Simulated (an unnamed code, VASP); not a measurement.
Two plane-wave programs on Ir

INCAR

```
SYSTEM = Ir
  PREC = Accurate
  ENCUT = 500
  EDIFF = 1E-7
  ISMEAR = -1
  SIGMA = 0.15
  LREAL = .False.
  LASPH = .True.
  NELM = 120
  ALGO = Normal
  ISIF = 3
  LWAVE = .False.
  LCHARG = .False.
  IBRION = 2
  NSW = 80
  EDIFFG = -0.001
  GGA_COMPAT = .False.
  NELMIN = 4
```

Contents of KPOINTS:

```
regular mesh
0
Gamma
  16 16 16
  0 0 0
```

File POSCAR:

```
Ir
1.0
    0.0000000000      1.9058703442      1.9058703442
    1.9058703442      0.0000000000      1.9058703442
    1.9058703442      1.9058703442      0.0000000000
Ir
1
Direct
    0.0000000000      0.0000000000      0.0000000000
```

Input for the unnamed code:

```yaml
crystal:
  lattice:
    - [0.0, 1.9058703442, 1.9058703442]
    - [1.9058703442, 0.0, 1.9058703442]
    - [1.9058703442, 1.9058703442, 0.0]
  atoms:
    - { symbol: Ir, position: [0.0, 0.0, 0.0] }
basis:
  ecutwfc: 420
kpoints:
  mp_grid: { grid: [16, 16, 16] }
hamiltonian:
  xc: lda
  pseudopotentials: { kind: paw, paw: { folder: soft_1 } }
scf:
  occupations: { method: fermi_dirac, width: 0.15 }
output:
  forces: true
  stress: true
  eigenvalues: true
relax:
  adjacent_minimum: "off"
  f_tol: 0.001
  max_steps: 60
  cell: { stress_tol: 0.01 }
```

Alike in both runs: task relaxation of cell and atoms; functional LDA; k mesh 16 × 16 × 16; occupations fermi-dirac, width 0.15 eV; no spin polarisation.

|  | VASP | unnamed code |
| --- | --- | --- |
| version | VASP 6.6.1 | unnamed code |
| potentials or method | VASP PAW LDA potentials, release 64 (Ir) | scalar-relativistic, plane waves, PAW |
| plane-wave cutoff (eV) | 500 | 420 |
| valence electrons in the cell | 9 | 17 |

```csv
,VASP,unnamed code,unnamed code less VASP
"gap on the k mesh at the Fermi level, each at its own relaxed structure (eV)",none,none,-
relaxed volume (Å³/atom),13.95,13.87,-0.087
relaxed length of the cell vector where the two differ most in proportion (Å),2.702,2.697,-0.0056
```

The unnamed code warns that its potentials were made for another functional, while VASP's fit it. LDA's correlation is that of Perdew and Zunger in VASP and of Perdew and Wang (1992) in the unnamed code. A gap of «none» marks a metal or a gap that the smearing closes. VASP's potentials hold 9 valence electrons a cell and the unnamed code's 17, so a difference there can come from the potentials and not from the codes.

Spin-orbit coupling is off throughout.

Cost of the runs:

- unnamed code: 5.1 s of wall time on 2 threads of an Intel Xeon at 2.3 GHz, started by `dft run input.yaml --threads 2 --pin off --max-ram 6144MiB --backend cpu --events-out ev --progress --plain --runs-dir out`.

Each run was timed once on a host shared with other jobs, which can slow it. The unnamed code's time covers its whole relaxation, of 4 steps. The unnamed code was a development build.
